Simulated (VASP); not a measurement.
# FeO (P1) in VASP: single point with r2SCAN+U

Aim: the single point of FeO with r2SCAN+U.

Program: VASP 6.6.1. These are calculated values, not measurements. Logs are shortened: lines on timing, memory, paths and dates and some standing lists are left out, and cuts for length are marked.

## Step 1: The cell of the first run

The typed cell holds 2 atoms: a = 3.070 Å, b = 3.070 Å, c = 3.070 Å, α = 59.31°, β = 59.31°, γ = 59.31°.

## Step 2: Single point, r2SCAN+U, collinear spin, ferromagnetic start

POSCAR

```
FeO
1.0
    1.5188200000      0.8768900000      2.5195800000
   -1.5188200000      0.8768900000      2.5195800000
    0.0000000000     -1.7537800000      2.5195800000
Fe O
1 1
Direct
   -0.0200595310      0.0058328906      0.0045802468
    0.4786166854      0.5082920791      0.5037894254
```

INCAR.step1

```
SYSTEM = FeO
PREC = Accurate
ENCUT = 660
ISMEAR = -1
SIGMA = 0.1
LREAL = .False.
LASPH = .True.
NELM = 200
ISPIN = 2
MAGMOM = 3.5 0
LMAXMIX = 4
LDAU = .True.
LDAUTYPE = 2
LDAUL = 2 -1
LDAUU = 4.5 0
LDAUJ = 0 0
NBANDS = 18
GGA = PE
ALGO = Normal
EDIFF = 1E-5
LWAVE = .True.
LCHARG = .False.
GGA_COMPAT = .False.
```

INCAR.step2

```
SYSTEM = FeO
PREC = Accurate
ENCUT = 660
EDIFF = 1E-6
ISMEAR = -1
SIGMA = 0.1
LREAL = .False.
LASPH = .True.
NELM = 200
ALGO = Normal
ISIF = 2
LWAVE = .False.
LCHARG = .True.
ISPIN = 2
MAGMOM = 3.5 0
LORBIT = 11
LMAXMIX = 4
LDAU = .True.
LDAUTYPE = 2
LDAUL = 2 -1
LDAUU = 4.5 0
LDAUJ = 0 0
LDAUPRINT = 1
METAGGA = R2SCAN
LMIXTAU = .True.
LELF = .True.
LVHAR = .True.
NBANDS = 18
ISTART = 1
GGA_COMPAT = .False.
```

KPOINTS

```
regular mesh
0
Gamma
  4 4 4
  0 0 0
```

Potentials or basis: VASP PAW PBE potentials, release 64 (Fe, O).

Started as:

```bash
cat potpaw_PBE.64/Fe/POTCAR potpaw_PBE.64/O/POTCAR > POTCAR
cp INCAR.step1 INCAR
mpirun -np 1 vasp_std > vasp.out
cp INCAR.step2 INCAR
mpirun -np 1 vasp_std > vasp.out
```

OUTCAR:

```text
SYSTEM = FeO
   PREC = Accurate
   ENCUT = 660
   EDIFF = 1E-6
   ISMEAR = -1
   LREAL = .False.
   LASPH = .True.
   NELM = 200
   ISIF = 2
   ISPIN = 2
   LORBIT = 11
   METAGGA = R2SCAN
   ISTART = 1

 ion  position               nearest neighbor table
   1  0.980  0.006  0.005-   2 2.15   2 2.16   2 2.16   2 2.16   2 2.16   2 2.16
   2  0.479  0.508  0.504-   1 2.15   1 2.16   1 2.16   1 2.16   1 2.16   1 2.16

  LATTYP: Found a trigonal (rhomboedric) cell.
 ALAT       =     3.0698588959
 COS(alpha) =     0.5104401618

  Lattice vectors:

 A1 = (   1.5188200000,   0.8768900000,   2.5195800000)
 A2 = (  -1.5188200000,   0.8768900000,   2.5195800000)
 A3 = (   0.0000000000,  -1.7537800000,   2.5195800000)

Analysis of symmetry for initial positions (statically):
=====================================================================
 Subroutine PRICEL returns:
 Original cell was already a primitive cell.

 Routine SETGRP: Setting up the symmetry group for a
 trigonal (rhombohedral) supercell.

 Subroutine GETGRP returns: Found  1 space group operations
 (whereof  1 operations were pure point group operations)
 out of a pool of 12 trial point group operations.

The static configuration has the point symmetry C_1 .

Analysis of symmetry for dynamics (positions and initial velocities):
=====================================================================
 Subroutine PRICEL returns:
 Original cell was already a primitive cell.

 Routine SETGRP: Setting up the symmetry group for a
 trigonal (rhombohedral) supercell.

 Subroutine GETGRP returns: Found  1 space group operations
 (whereof  1 operations were pure point group operations)
 out of a pool of 12 trial point group operations.

The dynamic configuration has the point symmetry C_1 .

Analysis of structural, dynamic, and magnetic symmetry:
=====================================================================
 Subroutine PRICEL returns:
 Original cell was already a primitive cell.

 Routine SETGRP: Setting up the symmetry group for a
 trigonal (rhombohedral) supercell.

 Subroutine GETGRP returns: Found  1 space group operations
 (whereof  1 operations were pure point group operations)
 out of a pool of 12 trial point group operations.

The overall configuration has the point symmetry C_1 .

 Subroutine INISYM returns: Found  1 space group operations
 (whereof  1 operations are pure point group operations),
 and found     1 'primitive' translations

----------------------------------------------------------------------------------------

                                     Primitive cell

  volume of cell :      20.1340

  direct lattice vectors                    reciprocal lattice vectors
     1.518820000  0.876890000  2.519580000     0.329202934  0.190065649  0.132297182
    -1.518820000  0.876890000  2.519580000    -0.329202934  0.190065649  0.132297182
     0.000000000 -1.753780000  2.519580000     0.000000000 -0.380131297  0.132297182

  length of vectors
     3.069858896  3.069858896  3.069857923     0.402494803  0.402494803  0.402495152

  position of ions in fractional coordinates (direct lattice)
     0.979940469  0.005832891  0.004580247
     0.478616685  0.508292079  0.503789425

  ion indices of the primitive-cell ions
   primitive index   ion index
                 1           1
                 2           2

----------------------------------------------------------------------------------------

 KPOINTS: regular mesh

Automatic generation of k-mesh.
 Grid dimensions read from file:
 generate k-points for:    4    4    4

 Generating k-lattice:
[... 63 lines left out ...]
   LREAL  =      F    real-space projection
   EDIFFG = 0.1E-04   stopping-criterion for IOM
   NSW    =      0    number of steps for IOM
   IBRION =     -1    ionic relax: 0-MD 1-quasi-New 2-CG
   NFREE  =      0    steps in history (QN), initial steepest desc. (CG)
   ISIF   =      2    stress and relaxation
   ISYM   =      2    0-nonsym 1-usesym 2-fastsym
   POTIM  = 0.5000    time-step for ionic-motion
   TEBEG  =    0.0;   TEEND  =   0.0 temperature during run
   PSTRESS=    0.0 pullay stress
   NELECT =      14.0000    total number of electrons
   NUPDOWN=      -1.0000    fix difference up-down
   EMIN   =  10.00;   EMAX   =-10.00  energy-range for DOS
   EFERMI =   0.00;   METHOD = LEGACY
   ISMEAR =    -1;   SIGMA  =   0.10  broadening in eV -4-tet -1-fermi 0-gaus
   EFERMI_NEDOS =   21; number of points for ismear=-14 and -15
   IALGO  =     38    algorithm
   IMIX   =      4    mixing-type and parameters
     AMIX     =   0.40;   BMIX     =  1.00
     AMIX_MAG =   1.60;   BMIX_MAG =  1.00
  volume/ion in A,a.u.               =      10.07        67.94
  Fermi-wavevector in a.u.,A,eV,Ry     =   1.450354  2.740771 28.620203  2.103526
  Thomas-Fermi vector in A             =   2.567975
   LORBIT       =     11    0 simple, 1 ext, 2 COOP (PROOUT), +10 PAW based schemes
 LDA+U is selected, type is set to LDAUTYPE =  2
   angular momentum for each species LDAUL =     2   -1
   U (eV)           for each species LDAUU =   4.5  0.0
   J (eV)           for each species LDAUJ =   0.0  0.0
   METAGGA = R2SCAN    functional components
   LHFCALC =     F    Hartree Fock is set to
   AEXX    =    0.0000 exact exchange contribution
   IVDW    =     0    specifies the selected vdW correction
   LEPSILON=     F    determine dielectric tensor
   LRPA    =     F    only Hartree local field effects (RPA)
 spin polarized calculation
  energy-cutoff  :      660.00
  volume of cell :       20.13
 maximum number of plane-waves:       788
 NGX is ok and might be reduce to    28

atom =   1  type =  1  l = 2

 onsite density matrix

spin component  1

  0.9879  0.0000  0.0000 -0.0225  0.0000
  0.0000  1.0047  0.0000  0.0000 -0.0225
  0.0000  0.0000  0.9726  0.0000  0.0000
 -0.0225  0.0000  0.0000  1.0047  0.0000
  0.0000 -0.0225  0.0000  0.0000  0.9879

spin component  2

  0.2408 -0.0000 -0.0000  0.0990 -0.0000
 -0.0000  0.1613 -0.0000  0.0000  0.0991
 -0.0000 -0.0000  0.3048 -0.0000 -0.0000
  0.0990  0.0000 -0.0000  0.1613 -0.0000
 -0.0000  0.0991 -0.0000 -0.0000  0.2408

 occupancies and eigenvectors

  o =  0.0943  v =  0.0000  0.0000  0.0000  0.0000  0.0000 -0.2082  0.7690  0.0000  0.3077 -0.5202      0.0000  0.0000  0.0000  0.0000  0.0000  0.0000  0.0000  0.0000  0.0000  0.0000
  o =  0.0943  v =  0.0000  0.0000  0.0000  0.0000  0.0000  0.5201  0.3078 -0.0000 -0.7690 -0.2081      0.0000  0.0000  0.0000  0.0000  0.0000  0.0000  0.0000  0.0000  0.0000  0.0000
  o =  0.3048  v =  0.0000  0.0000  0.0000  0.0000  0.0000  0.0114  0.0026  0.9999  0.0077  0.0038      0.0000  0.0000  0.0000  0.0000  0.0000  0.0000  0.0000  0.0000  0.0000  0.0000
  o =  0.3077  v =  0.0000  0.0000  0.0000  0.0000  0.0000 -0.7133 -0.2848  0.0142 -0.4825 -0.4209      0.0000  0.0000  0.0000  0.0000  0.0000  0.0000  0.0000  0.0000  0.0000  0.0000
  o =  0.3078  v =  0.0000  0.0000  0.0000  0.0000  0.0000 -0.4210  0.4825  0.0031 -0.2847  0.7133      0.0000  0.0000  0.0000  0.0000  0.0000  0.0000  0.0000  0.0000  0.0000  0.0000
  o =  0.9723  v =  0.5038 -0.4500 -0.0265  0.3496 -0.6487  0.0000  0.0000  0.0000  0.0000  0.0000      0.0000  0.0000  0.0000  0.0000  0.0000  0.0000  0.0000  0.0000  0.0000  0.0000
  o =  0.9723  v =  0.6470  0.3497 -0.0584  0.4489  0.5042  0.0000  0.0000  0.0000  0.0000  0.0000      0.0000  0.0000  0.0000  0.0000  0.0000  0.0000  0.0000  0.0000  0.0000  0.0000
  o =  0.9726  v =  0.0513  0.0085  0.9979  0.0356  0.0123  0.0000  0.0000  0.0000  0.0000  0.0000      0.0000  0.0000  0.0000  0.0000  0.0000  0.0000  0.0000  0.0000  0.0000  0.0000
  o =  1.0203  v =  0.1803  0.7795  0.0000 -0.2598 -0.5407  0.0000  0.0000  0.0000  0.0000  0.0000      0.0000  0.0000  0.0000  0.0000  0.0000  0.0000  0.0000  0.0000  0.0000  0.0000
  o =  1.0203  v = -0.5408  0.2598 -0.0000  0.7795 -0.1802  0.0000  0.0000  0.0000  0.0000  0.0000      0.0000  0.0000  0.0000  0.0000  0.0000  0.0000  0.0000  0.0000  0.0000  0.0000

 number of electron      14.0000000 magnetization       4.0311014

 Free energy of the ion-electron system (eV)
  ---------------------------------------------------
  ext. energy  EPLUGINS =         0.00000000
  ---------------------------------------------------
  free energy    TOTEN  =       -20.72991770 eV

  energy without entropy =      -20.68192707  energy(sigma->0) =      -20.70592239

 E-fermi :   7.0314     XC(G=0): -12.7399

 val. band max:        7.0159434288   @ k =  -0.2500   0.5000   0.2500
 cond. band min:       7.1977296733   @ k =  -0.0000  -0.2500   0.2500
 fundamental gap:      0.1817862444
 Fermi energy:         7.0313809287

 spin component 1

 k-point     1 :       0.0000    0.0000    0.0000
  band No.  band energies     occupation
      1     -15.5614      1.00000
      2      -0.9192      1.00000
      3      -0.9190      1.00000
      4      -0.7442      1.00000
      5      -0.6888      1.00000
      6      -0.6886      1.00000
[... 1001 lines left out ...]
     17      34.3221      0.00000
     18      38.1527      0.00000

 [... further k-points ...]

------------------------ aborting loop because EDIFF is reached ----------------------------------------

  FORCE on cell =-STRESS in cart. coord.  units (eV):
  Direction    XX          YY          ZZ          XY          YZ          ZX
  --------------------------------------------------------------------------------------
  -------------------------------------------------------------------------------------
  Total       -0.7221360     -0.7220108     -0.9343500     -0.0001700     -0.0001421      0.0006644
  in kB      -57.4643858    -57.4544205    -74.3514361     -0.0135263     -0.0113099      0.0528696
  external PRESSURE =     -63.0900808 kB  Pullay stress =       0.0000000 kB

 VOLUME and BASIS-vectors are now :
 -----------------------------------------------------------------------------
  energy-cutoff  :      660.00
  volume of cell :       20.13
      direct lattice vectors                 reciprocal lattice vectors
     1.518820000  0.876890000  2.519580000     0.329202934  0.190065649  0.132297182
    -1.518820000  0.876890000  2.519580000    -0.329202934  0.190065649  0.132297182
     0.000000000 -1.753780000  2.519580000     0.000000000 -0.380131297  0.132297182

 POSITION                                       TOTAL-FORCE (eV/Angst)
 -----------------------------------------------------------------------------------
      1.47949      0.85638      2.49528        -0.031846      0.013157      0.004949
     -0.04507     -0.01813      3.75593         0.031846     -0.013157     -0.004949
 -----------------------------------------------------------------------------------
    total drift:                                0.000707      0.000835      0.000455

  FREE ENERGIE OF THE ION-ELECTRON SYSTEM (eV)
  ---------------------------------------------------
  free  energy   TOTEN  =       -20.7299177039 eV

  energy  without entropy=      -20.6819270728  energy(sigma->0) =      -20.70592239

 total charge

# of ion       s       p       d       tot
------------------------------------------
    1        0.289   0.364   6.045   6.698
    2        1.553   3.496   0.000   5.050
--------------------------------------------------
tot          1.842   3.861   6.045  11.747

 magnetization (x)

# of ion       s       p       d       tot
------------------------------------------
    1        0.033   0.016   3.844   3.893
    2        0.024   0.164   0.000   0.188
--------------------------------------------------
tot          0.056   0.180   3.844   4.081
```

It took 4.8 min on 1 thread of Intel Xeon 8481C, shared host; peak memory 0.2 GiB.

Results:

- Free energy: -20.7299 eV
- Pressure: -6.3 GPa
- Largest force: 0.035 eV/Å
- Band gap on the k mesh: zero (filled and empty bands overlap)
- Net moment: 4.03 μB per cell
- Site moments: Fe +3.89; O +0.19 μB
- Valence electrons inside the program's atomic spheres: Fe 6.70; O 5.05

Forces in eV/Å, atoms in the order of the input:
```
Fe  -0.032  0.013  0.005
O    0.032 -0.013 -0.005
```

Stress tensor (GPa, compression positive):
```
-5.75  0.00  0.01
 0.00 -5.75  0.00
 0.01  0.00 -7.44
```

Eigenvalues of the final occupation matrices:
```tsv
site	spin	trace	eigenvalues
site 1 d	1	4.96	0.97 0.97 0.97 1.02 1.02
site 1 d	2	1.11	0.09 0.09 0.30 0.31 0.31
```

Caveat: the k points lie up to 0.63 Å⁻¹ apart, too coarse for converged energies and pressures of a metal; the PAW data sets were made with another functional, which shifts forces and pressure a little; a cell with one magnetic atom can't hold antiferromagnetic order, which such compounds often take. The state reached can hang on the start; a lower one may exist.

The gap in the log of VASP goes by the Fermi energy; the results here count the filled bands.